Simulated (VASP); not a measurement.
Write the native input for VASP 6.6.1 that does the following.

| Item | Value |
| --- | --- |
| Task | electric field gradients |
| Functional | LDA |
| Potentials or basis | VASP PAW LDA potentials, release 64 (Mg, Si) |
| Cutoff | 520 eV |
| k mesh | 11 × 11 × 11 |
| Occupations | fermi-dirac, width 0.05 eV |
| Spin | no spin polarisation |
| Dipole correction | no |
| Further INCAR settings | ALGO = Normal; EDIFF = 1e-08; NBANDS = 11 |

The structure of Mg2Si lies in POSCAR:

```
Mg2Si
1.0
    0.0000000000      3.1518190310      3.1518190310
    3.1518190310      0.0000000000      3.1518190310
    3.1518190310      3.1518190310      0.0000000000
Mg Si
2 1
Direct
    0.2500000000      0.2500000000      0.2500000000
    0.7500000000      0.7500000000      0.7500000000
    0.0000000000      0.0000000000      0.0000000000
```

One way to write it, as run:

INCAR

```
SYSTEM = Mg2Si
ALGO = Normal
EDIFF = 1E-8
ENCUT = 520
GGA = CA
GGA_COMPAT = .False.
ISIF = 2
ISMEAR = -1
LASPH = .True.
LCHARG = .False.
LEFG = .True.
LREAL = .False.
LWAVE = .False.
NBANDS = 11
NELM = 120
PREC = Accurate
SIGMA = 0.05
```

KPOINTS

```
k-points
0
Gamma
  11 11 11
  0 0 0
```

Potentials or basis: VASP PAW LDA potentials, release 64 (Mg, Si).

Launch:

```sh
$ cat potpaw_LDA.64/Mg/POTCAR potpaw_LDA.64/Si/POTCAR > POTCAR
$ mpirun -np 1 vasp_std > vasp.out
```

It gave:

```json
{"Pressure": "-1.5 GPa", "Band gap on the k mesh": "0.19 eV (least direct gap 1.88 eV)", "Largest electric field gradient by atom": "under 0.05 V/Å² on every atom"}
```

Caveat: semilocal functionals underestimate gaps, and a narrow one can read as zero; an odd mesh through Γ misses points on the zone boundary, where band edges can lie.

Run time: 31 s on 1 thread of Intel(R) Xeon(R) Platinum 8259CL CPU @ 2.50GHz (Skylake/Cascade Lake), with other jobs on the host, peak memory 0.19 GiB.
